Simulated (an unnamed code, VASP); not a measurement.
# TiSi2 in VASP and in the unnamed code

```xyz
6
Lattice="0.0000 4.0911 4.5879 2.3809 0.0000 4.5879 2.3809 4.0911 0.0000" Properties=species:S:1:pos:R:3 pbc="T T T"
Ti    3.5713    6.1366    6.8818
Ti    2.3809    4.0911    4.5879
Si    1.1904    0.7050    2.2939
Si    1.1904    3.3860    2.2939
Si    2.3809    1.3405    4.5879
Si    2.3809    6.8416    4.5879
```

Change from the starting cell: strain +0.000 along x and y, +0.080 along z, atoms carried along.

Alike in both runs: task single point; functional PBEsol; k mesh 14 × 14 × 14; occupations gaussian, width 0.15 eV; no spin polarisation.

|  | VASP | unnamed code |
| --- | --- | --- |
| version | VASP 6.6.1 | unnamed code |
| potentials or method | VASP PAW PBE potentials, release 64 (Ti_sv, Si) | scalar-relativistic, plane waves, PAW |
| plane-wave cutoff (eV) | 520 | 420 |
| valence electrons in the cell | 40 | 40 |

|  | VASP | unnamed code | unnamed code less VASP |
| --- | --- | --- | --- |
| gap on the k mesh at the Fermi level (eV) | none | none | - |
| pressure (GPa) | -10.3 | -10.5 | -0.15 |
| traceless stress, the component that is largest in VASP (GPa) | -13.64 | -13.64 | -0.008 |
| rms of the force components (eV/Å) | 0.075 | 0.076 | +0.0005 |

VASP's potentials were made for PBE, not for PBEsol. Atom by atom the forces differ by 0.000 eV/Å (rms over components). A gap of «none» marks a metal or a gap that the smearing closes.

Run times:

|  | VASP | unnamed code |
| --- | --- | --- |
| wall time | not given | 16 s |
| run on | 1 core | 2 threads |
| processor | Intel Xeon 8259CL | Intel Xeon 6975P-C (Granite Rapids) |
| launch command | `mpirun -np 1 vasp_std > vasp.out` | `dft run input.yaml --threads 2 --pin off --max-ram 5120MiB --backend cpu --events-out ev --progress --plain --runs-dir out` |

Each run was timed once on a shared host, so it is rough. A run may also have computed things that aren't shown. The unnamed code was a development build.
